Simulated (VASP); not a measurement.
## Al3GaN4: single point with PBE

Crystal: Al3GaN4.

```
Al Ga N
1.0
    -2.21962    2.21962    4.43738
     2.21962   -2.21962    4.43738
     2.21962    2.21962   -4.43738
Al Ga N
3 1 4
Direct
  0.75000 0.25000 0.50000
  0.25000 0.75000 0.50000
  0.50000 0.50000 0.00000
  0.00000 0.00000 0.00000
  0.61508 0.12893 0.00000
  0.12893 0.61508 0.00000
  0.87106 0.87106 0.48614
  0.38492 0.38492 0.51385
```

```json
{"Program": "VASP 6.6.1", "Task": "single point", "Functional": "PBE", "Potentials or basis": "VASP PAW PBE potentials, release 64 (Al, Ga_d, N)", "Cutoff": "520 eV", "k mesh": "6 × 6 × 6", "Occupations": "gaussian, width 0.1 eV", "Spin": "no spin polarisation"}
```

```json
{
 "Pressure": "-0.2 GPa",
 "Largest force": "0.021 eV/Å",
 "Band gap on the k mesh": "3.31 eV, direct"
}
```

Forces on the atoms (eV/Å):
```
Al   0.000  0.000  0.000
Al   0.000  0.000  0.000
Al   0.000  0.000  0.000
Ga   0.000  0.000  0.000
N    0.012 -0.012 -0.012
N   -0.012  0.012 -0.012
N   -0.012 -0.012  0.012
N    0.012  0.012  0.012
```

Levels at points of the mesh, in eV from the valence-band top:
| k point | band 18 | band 19 | band 20 | band 21 | band 22 | band 23 | band 24 | band 25 |
| --- | --- | --- | --- | --- | --- | --- | --- | --- |
| (0.00, 0.00, 0.00) | -1.95 | -0.04 | 0.00 | 0.00 | 3.31 | 3.41 | 6.10 | 6.10 |
| (0.50, 0.00, 0.00) | -1.54 | -1.51 | -0.75 | -0.61 | 6.19 | 6.30 | 6.45 | 6.52 |
| (0.50, 0.50, 0.00) | -0.59 | -0.50 | -0.47 | -0.45 | 5.72 | 6.80 | 7.44 | 7.77 |
| (0.50, 0.50, 0.50) | -1.21 | -1.21 | -0.95 | -0.95 | 3.40 | 3.40 | 5.38 | 5.49 |

Run time: 86 s on 1 thread of Intel(R) Xeon(R) Platinum 8259CL CPU @ 2.50GHz (Skylake/Cascade Lake), with other jobs on the host, peak memory 0.28 GiB.

A k mesh can miss the band edges.
